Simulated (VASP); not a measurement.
HfS2: single point with PBE

HfS2, a slab with vacuum:

```
S Hf
1.0
     3.66435    0.00000    0.00000
    -1.83217    3.17342    0.00000
     0.00000    0.00000   23.70000
S Hf
2 1
Direct
  0.33333 0.66667 0.32009
  0.66667 0.33333 0.44100
  0.00000 0.00000 0.38054
```

| Item | Value |
| --- | --- |
| Program | VASP 6.6.1 |
| Task | single point |
| Functional | PBE |
| Potentials or basis | VASP PAW PBE potentials, release 64 (S, Hf_pv) |
| Cutoff | 400 eV |
| k mesh | 12 × 12 × 1 |
| Occupations | gaussian, width 0.04 eV |
| Spin | no spin polarisation |

```
Largest force          : 0.028 eV/Å
Band gap on the k mesh : 1.38 eV (least direct gap 2.10 eV)
```

Forces on the atoms (eV/Å):
```
S    0.000  0.000 -0.028
S    0.000  0.000  0.028
Hf   0.000  0.000  0.000
```

Levels at points of the mesh, in eV from the valence-band top:
| k point | band 7 | band 8 | band 9 | band 10 | band 11 | band 12 | band 13 | band 14 | band 15 | band 16 |
| --- | --- | --- | --- | --- | --- | --- | --- | --- | --- | --- |
| (0.00, 0.00, 0.00) | -2.60 | -2.60 | -0.78 | 0.00 | 0.00 | 2.10 | 2.10 | 2.88 | 5.36 | 5.79 |
| (0.50, 0.00, 0.00) | -2.91 | -2.34 | -2.16 | -1.20 | -1.05 | 1.38 | 4.07 | 4.09 | 6.27 | 6.38 |

Wall time 66 s on 1 thread of Intel(R) Xeon(R) Processor (Emerald Rapids), with other jobs on the host, peak memory 0.29 GiB.

Caveat: spin-orbit coupling is left out, which moves the levels of the heavy elements.
